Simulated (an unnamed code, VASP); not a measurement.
# Two plane-wave programs on Rb

The input INCAR:

```
SYSTEM = Rb
PREC = Accurate ; ENCUT = 520
EDIFF = 1E-7 ; ISMEAR = -1
SIGMA = 0.1 ; LREAL = .FALSE.
LASPH = .TRUE. ; NELM = 80
ALGO = Normal ; ISIF = 2
LWAVE = .FALSE. ; LCHARG = .FALSE.
GGA = CA ; NBANDS = 10
```

Contents of KPOINTS:

```
Automatic mesh
0
G
  8 8 8
  0 0 0
```

POSCAR

```
Rb
1.0
   -2.6859640533      2.6859640533      2.6859640533
    2.6859640533     -2.6859640533      2.6859640533
    2.6859640533      2.6859640533     -2.6859640533
Rb
1
Direct
    0.0000000000      0.0000000000      0.0000000000
```

Input for the unnamed code:

```yaml
crystal:
  lattice:
    - [-2.6859640533, 2.6859640533, 2.6859640533]
    - [2.6859640533, -2.6859640533, 2.6859640533]
    - [2.6859640533, 2.6859640533, -2.6859640533]
  atoms:
    - { symbol: Rb, position: [0.0, 0.0, 0.0] }
hamiltonian:
  xc: lda
  pseudopotentials:
    kind: paw
    paw:
      Rb: "pseudopotentials/Rb.paw"
basis:
  ecutwfc: 500
  fft_grid_basis: typed
kpoints:
  mp_grid: { grid: [8, 8, 8], shift: [0, 0, 0] }
magnetization:
  spin_polarized: false
scf:
  occupations: { method: fermi_dirac, width: 0.1 }
  lower_state_search: "off"
output:
  stress: true
```

Alike in both runs: task single point; functional LDA; k mesh 8 × 8 × 8; occupations fermi-dirac, width 0.1 eV; no spin polarisation.

|  | VASP | unnamed code |
| --- | --- | --- |
| version | VASP 6.6.1 | unnamed code |
| potentials or method | VASP PAW LDA potentials, release 64 (Rb_sv), cutoff 520 eV | plane waves (500 eV) with PAW, scalar-relativistic |
| valence electrons in the cell | 9 | 9 |

```csv
,VASP,unnamed code,unnamed code less VASP
pressure (GPa),0.0,0.0,0.00
```

LDA's correlation is that of Perdew and Zunger in VASP and of Perdew and Wang (1992) in the unnamed code.

Time and hardware:

|  | unnamed code | VASP |
| --- | --- | --- |
| wall time | 0.76 s | not given |
| run on | 2 threads | 1 core |
| processor | Arm Neoverse V2 | Intel Xeon 6975P-C |
| launch command | `dft run input.yaml --threads 2 --pin off --max-ram 5120MiB --backend cpu --events-out ev --progress --plain --runs-dir out` | `mpirun -np 1 vasp_std > vasp.out` |

Each run was timed once on a shared host, so it is rough. A run may also have computed things that aren't shown. The unnamed code was a development build.
